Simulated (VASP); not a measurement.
# Ge2Sb2O (P6/mmm) in VASP: single point with PBE

Aim: the single point of Ge2Sb2O with PBE.

Everything below comes from runs of VASP 6.6.1. Logs are shortened: lines on timing, memory, paths and dates and some standing lists are left out, and cuts for length are marked.

## (1) The cell of the first run

The structure is hexagonal, space group P6/mmm (No. 191). Conventional cell: a = 4.825 Å, b = 4.825 Å, c = 5.768 Å, α = 90.00°, β = 90.00°, γ = 120.00°. Within 3.7 Å of Ge (site symmetry -6m2) lie 3 Ge at 2.79 Å and 3 O at 2.79 Å and 2 Sb at 2.88 Å. Within 3.7 Å of Sb (site symmetry -6m2) lie 3 Sb at 2.79 Å and 2 Ge at 2.88 Å. O (site symmetry 6/mmm) has 6 Ge at 2.79 Å within 3.7 Å.

The cell was generated, and may not be a known phase.

## (2) Single point, PBE

Input file INCAR:

```
SYSTEM = Ge2Sb2O
PREC     = Accurate       ! precision mode
ENCUT    = 520            ! plane-wave cutoff, eV
EDIFF    = 1E-7           ! SCF threshold, eV
ISMEAR   = 0              ! smearing method
SIGMA    = 0.1            ! smearing width, eV
LREAL    = .False.        ! projectors in reciprocal space
LASPH    = .True.         ! aspherical terms in the spheres
NELM     = 80             ! most SCF steps
ALGO     = Normal         ! electronic algorithm
ISIF     = 2              ! what is computed and relaxed
LWAVE    = .False.        ! write WAVECAR
LCHARG   = .False.        ! write CHGCAR
GGA      = PE             ! functional
NBANDS   = 30             ! bands
```

Input file KPOINTS:

```
regular mesh
0
Gamma
  12 12 8
  0 0 0
```

Input file POSCAR:

```
Ge2Sb2O
1.0
    4.8250212196      0.0000000000      0.0000000000
   -2.4125106098      4.1785909500      0.0000000000
    0.0000000000      0.0000000000      5.7680202584
Ge Sb O
2 2 1
Direct
    0.3333333333      0.6666666667      0.0000000000
    0.6666666667      0.3333333333      0.0000000000
    0.3333333333      0.6666666667      0.5000000000
    0.6666666667      0.3333333333      0.5000000000
    0.0000000000      0.0000000000      0.0000000000
```

Potentials or basis: VASP PAW PBE potentials, release 64 (Ge_d, Sb, O).

Started as:

```sh
cat potpaw_PBE.64/Ge_d/POTCAR potpaw_PBE.64/Sb/POTCAR potpaw_PBE.64/O/POTCAR > POTCAR
mpirun -np 1 vasp_std > vasp.out
```

OUTCAR:

```text
SYSTEM = Ge2Sb2O
   PREC = Accurate
   ENCUT = 520
   EDIFF = 1E-7
   ISMEAR = 0
   LREAL = .False.
   LASPH = .True.
   NELM = 80
   ISIF = 2
   GGA = PE

 ion  position               nearest neighbor table
   1  0.333  0.667  0.000-   2 2.79   2 2.79   2 2.79   3 2.88   3 2.88
   2  0.667  0.333  0.000-   1 2.79   1 2.79   1 2.79   4 2.88   4 2.88
   3  0.333  0.667  0.500-   4 2.79   4 2.79   4 2.79   1 2.88   1 2.88
   4  0.667  0.333  0.500-   3 2.79   3 2.79   3 2.79   2 2.88   2 2.88
   5  0.000  0.000  0.000-

  LATTYP: Found a hexagonal cell.
 ALAT       =     4.8250212196
 C/A-ratio  =     1.1954393558

  Lattice vectors:

 A1 = (   4.8250212196,   0.0000000000,   0.0000000000)
 A2 = (  -2.4125106098,   4.1785909500,   0.0000000000)
 A3 = (   0.0000000000,   0.0000000000,   5.7680202584)

Analysis of symmetry for initial positions (statically):
=====================================================================
 Subroutine PRICEL returns:
 Original cell was already a primitive cell.

 Routine SETGRP: Setting up the symmetry group for a
 hexagonal supercell.

 Subroutine GETGRP returns: Found 24 space group operations
 (whereof 24 operations were pure point group operations)
 out of a pool of 24 trial point group operations.

The static configuration has the point symmetry D_6h.

Analysis of symmetry for dynamics (positions and initial velocities):
=====================================================================
 Subroutine PRICEL returns:
 Original cell was already a primitive cell.

 Routine SETGRP: Setting up the symmetry group for a
 hexagonal supercell.

 Subroutine GETGRP returns: Found 24 space group operations
 (whereof 24 operations were pure point group operations)
 out of a pool of 24 trial point group operations.

The dynamic configuration has the point symmetry D_6h.

 Subroutine INISYM returns: Found 24 space group operations
 (whereof 24 operations are pure point group operations),
 and found     1 'primitive' translations

----------------------------------------------------------------------------------------

                                     Primitive cell

  volume of cell :     116.2936

  direct lattice vectors                    reciprocal lattice vectors
     4.825021220  0.000000000  0.000000000     0.207252975  0.119657561  0.000000000
    -2.412510610  4.178590950  0.000000000     0.000000000  0.239315121  0.000000000
     0.000000000  0.000000000  5.768020258     0.000000000  0.000000000  0.173369710

  length of vectors
     4.825021220  4.825021220  5.768020258     0.239315121  0.239315121  0.173369710

  position of ions in fractional coordinates (direct lattice)
     0.333333333  0.666666667  0.000000000
     0.666666667  0.333333333  0.000000000
     0.333333333  0.666666667  0.500000000
     0.666666667  0.333333333  0.500000000
     0.000000000  0.000000000  0.000000000

  ion indices of the primitive-cell ions
   primitive index   ion index
                 1           1
                 2           2
                 3           3
                 4           4
                 5           5

----------------------------------------------------------------------------------------

 KPOINTS: regular mesh

Automatic generation of k-mesh.
 Grid dimensions read from file:
 generate k-points for:   12   12    8

 Generating k-lattice:

  Cartesian coordinates                     Fractional coordinates (reciprocal lattice)
     0.017271081  0.009971463  0.000000000     0.083333333  0.000000000  0.000000000
     0.000000000  0.019942927  0.000000000     0.000000000  0.083333333  0.000000000
     0.000000000  0.000000000  0.021671214     0.000000000  0.000000000  0.125000000

  Length of vectors
     0.019942927  0.019942927  0.021671214

  Shift w.r.t. Gamma in fractional coordinates (k-lattice)
     0.000000000  0.000000000  0.000000000

 Subroutine IBZKPT returns following result:
 ===========================================

 Found     95 irreducible k-points:

 Following reciprocal coordinates:
            Coordinates               Weight
  0.000000  0.000000  0.000000      1.000000
  0.083333  0.000000  0.000000      6.000000
  0.166667  0.000000  0.000000      6.000000
  0.250000  0.000000  0.000000      6.000000
  0.333333  0.000000  0.000000      6.000000
  0.416667  0.000000  0.000000      6.000000
[... 16 lines left out ...]
  0.250000  0.000000  0.125000     12.000000
  0.333333  0.000000  0.125000     12.000000
 [... further k-points ...]
   k-points           NKPTS =     95   k-points in BZ     NKDIM =     95   number of bands    NBANDS=     30
   number of dos      NEDOS =    301   number of ions     NIONS =      5
   total plane-waves  NPLWV =  62208
   dimension x,y,z NGX =    36 NGY =   36 NGZ =   48
   dimension x,y,z NGXF=    72 NGYF=   72 NGZF=   96
   ions per type =               2   2   1
   NGX,Y,Z   is equivalent  to a cutoff of  12.40, 12.40, 13.83 a.u.
   NGXF,Y,Z  is equivalent  to a cutoff of  24.81, 24.81, 27.67 a.u.
 SYSTEM =  Ge2Sb2O
   PREC   = accura    normal or accurate (medium, high low for compatibility)
   ISTART =      0    job   : 0-new  1-cont  2-samecut
   ICHARG =      2    charge: 1-file 2-atom 10-const
   ISPIN  =      1    spin polarized calculation?
   LNONCOLLINEAR =      F non collinear calculations
   LSORBIT =      F    spin-orbit coupling
   LASPH  =      T    aspherical Exc in radial PAW
   ENCUT  =  520.0 eV  38.22 Ry    6.18 a.u.   8.97  8.97 10.72*2*pi/ulx,y,z
   NELM   =     80;   NELMIN=  2; NELMDL= -5     # of ELM steps
   EDIFF  = 0.1E-06   stopping-criterion for ELM
   LREAL  =      F    real-space projection
   EDIFFG = 0.1E-05   stopping-criterion for IOM
   NSW    =      0    number of steps for IOM
   IBRION =     -1    ionic relax: 0-MD 1-quasi-New 2-CG
   NFREE  =      0    steps in history (QN), initial steepest desc. (CG)
   ISIF   =      2    stress and relaxation
   ISYM   =      2    0-nonsym 1-usesym 2-fastsym
   POTIM  = 0.5000    time-step for ionic-motion
   TEBEG  =    0.0;   TEEND  =   0.0 temperature during run
   PSTRESS=    0.0 pullay stress
   NELECT =      44.0000    total number of electrons
   NUPDOWN=      -1.0000    fix difference up-down
   EMIN   =  10.00;   EMAX   =-10.00  energy-range for DOS
   EFERMI =   0.00;   METHOD = LEGACY
   ISMEAR =     0;   SIGMA  =   0.10  broadening in eV -4-tet -1-fermi 0-gaus
   EFERMI_NEDOS =   21; number of points for ismear=-14 and -15
   IALGO  =     38    algorithm
   IMIX   =      4    mixing-type and parameters
     AMIX     =   0.40;   BMIX     =  1.00
     AMIX_MAG =   1.60;   BMIX_MAG =  1.00
  volume/ion in A,a.u.               =      23.26       156.96
  Fermi-wavevector in a.u.,A,eV,Ry     =   1.184060  2.237549 19.075347  1.401998
  Thomas-Fermi vector in A             =   2.320282
   LORBIT       =      0    0 simple, 1 ext, 2 COOP (PROOUT), +10 PAW based schemes
   GGA     = PE    functional components
   LHFCALC =     F    Hartree Fock is set to
   AEXX    =    0.0000 exact exchange contribution
   IVDW    =     0    specifies the selected vdW correction
   LEPSILON=     F    determine dielectric tensor
   LRPA    =     F    only Hartree local field effects (RPA)
 non-spin polarized calculation
 Gauss-broadening in eV      SIGMA  =   0.10
  energy-cutoff  :      520.00
  volume of cell :      116.29
 maximum number of plane-waves:      3168
 NGX is ok and might be reduce to    36

 number of electron      44.0000006 magnetization

 Free energy of the ion-electron system (eV)
  ---------------------------------------------------
  ext. energy  EPLUGINS =         0.00000000
  ---------------------------------------------------
  free energy    TOTEN  =       -20.65847731 eV

  energy without entropy =      -20.64808408  energy(sigma->0) =      -20.65328069

 E-fermi :   5.3773     XC(G=0):  -9.7455

 val. band max:        5.3772851691   @ k =   0.1667   0.1667   0.3750
 cond. band min:       5.3836014632   @ k =   0.1667   0.0833   0.2500
 fundamental gap:      0.0063162941
 Fermi energy:         5.3773402396

 k-point     1 :       0.0000    0.0000    0.0000
  band No.  band energies     occupation
      1     -19.3353      2.00000
      2     -19.3222      2.00000
      3     -19.3222      2.00000
      4     -19.3091      2.00000
      5     -19.3091      2.00000
      6     -19.2711      2.00000
[... 22 lines left out ...]
     29      10.8637      0.00000
     30      10.9371      0.00000

 k-point     2 :       0.0833    0.0000    0.0000
  band No.  band energies     occupation
      1     -19.3354      2.00000
      2     -19.3249      2.00000
      3     -19.3243      2.00000
      4     -19.3093      2.00000
      5     -19.3086      2.00000
      6     -19.2712      2.00000
[... 22 lines left out ...]
     29      10.9180      0.00000
     30      11.1640      0.00000

 k-point     3 :       0.1667    0.0000    0.0000
  band No.  band energies     occupation
      1     -19.3366      2.00000
      2     -19.3311      2.00000
      3     -19.3281      2.00000
      4     -19.3099      2.00000
      5     -19.3073      2.00000
      6     -19.2727      2.00000
[... 22 lines left out ...]
     29      10.8072      0.00000
     30      11.0834      0.00000

 k-point     4 :       0.2500    0.0000    0.0000
  band No.  band energies     occupation
      1     -19.3407      2.00000
      2     -19.3380      2.00000
      3     -19.3295      2.00000
      4     -19.3107      2.00000
      5     -19.3052      2.00000
      6     -19.2749      2.00000
[... 616 lines left out ...]
     29      10.7416      0.00000
     30      11.3095      0.00000

 k-point    23 :       0.2500    0.0000    0.1250
  band No.  band energies     occupation
      1     -19.3407      2.00000
      2     -19.3380      2.00000
      3     -19.3295      2.00000
      4     -19.3108      2.00000
      5     -19.3052      2.00000
      6     -19.2749      2.00000
[... 22 lines left out ...]
     29      10.5022      0.00000
     30      11.4514      0.00000

 k-point    24 :       0.3333    0.0000    0.1250
  band No.  band energies     occupation
      1     -19.3459      2.00000
      2     -19.3439      2.00000
      3     -19.3292      2.00000
      4     -19.3115      2.00000
      5     -19.3028      2.00000
      6     -19.2775      2.00000
[... 22 lines left out ...]
     29      10.5486      0.00000
     30      11.5686      0.00000

 [... further k-points ...]

------------------------ aborting loop because EDIFF is reached ----------------------------------------

  FORCE on cell =-STRESS in cart. coord.  units (eV):
  Direction    XX          YY          ZZ          XY          YZ          ZX
  --------------------------------------------------------------------------------------
  -------------------------------------------------------------------------------------
  Total        0.0456068      0.0456068     -0.0144816     -0.0000000     -0.0000000      0.0000000
  in kB        0.6283253      0.6283253     -0.1995124     -0.0000000     -0.0000000      0.0000000
  external PRESSURE =       0.3523794 kB  Pullay stress =       0.0000000 kB

 VOLUME and BASIS-vectors are now :
 -----------------------------------------------------------------------------
  energy-cutoff  :      520.00
  volume of cell :      116.29
      direct lattice vectors                 reciprocal lattice vectors
     4.825021220  0.000000000  0.000000000     0.207252975  0.119657561  0.000000000
    -2.412510610  4.178590950  0.000000000     0.000000000  0.239315121  0.000000000
     0.000000000  0.000000000  5.768020258     0.000000000  0.000000000  0.173369710

 POSITION                                       TOTAL-FORCE (eV/Angst)
 -----------------------------------------------------------------------------------
     -0.00000      2.78573      0.00000        -0.000000      0.000000      0.000000
      2.41251      1.39286      0.00000         0.000000     -0.000000     -0.000000
     -0.00000      2.78573      2.88401         0.000000     -0.000000      0.000000
      2.41251      1.39286      2.88401        -0.000000      0.000000      0.000000
      0.00000      0.00000      0.00000         0.000000      0.000000      0.000000
 -----------------------------------------------------------------------------------
    total drift:                                0.000000      0.000000      0.000000

  FREE ENERGIE OF THE ION-ELECTRON SYSTEM (eV)
  ---------------------------------------------------
  free  energy   TOTEN  =       -20.6584773052 eV

  energy  without entropy=      -20.6480840765  energy(sigma->0) =      -20.65328069
```

It took 7.5 min on 1 thread of Intel Xeon 8481C, shared host; peak memory 0.45 GiB.

Results:

```
Free energy            : -20.6585 eV
Pressure               : 0.0 GPa
Band gap on the k mesh : zero (bands 22 and 23 overlap by 1.89 eV)
```

Stress tensor (GPa, compression positive):
```
 0.06  0.00  0.00
 0.00  0.06  0.00
 0.00  0.00 -0.02
```

Caveat: spin-orbit coupling is left out, which moves the levels of the heavy elements.
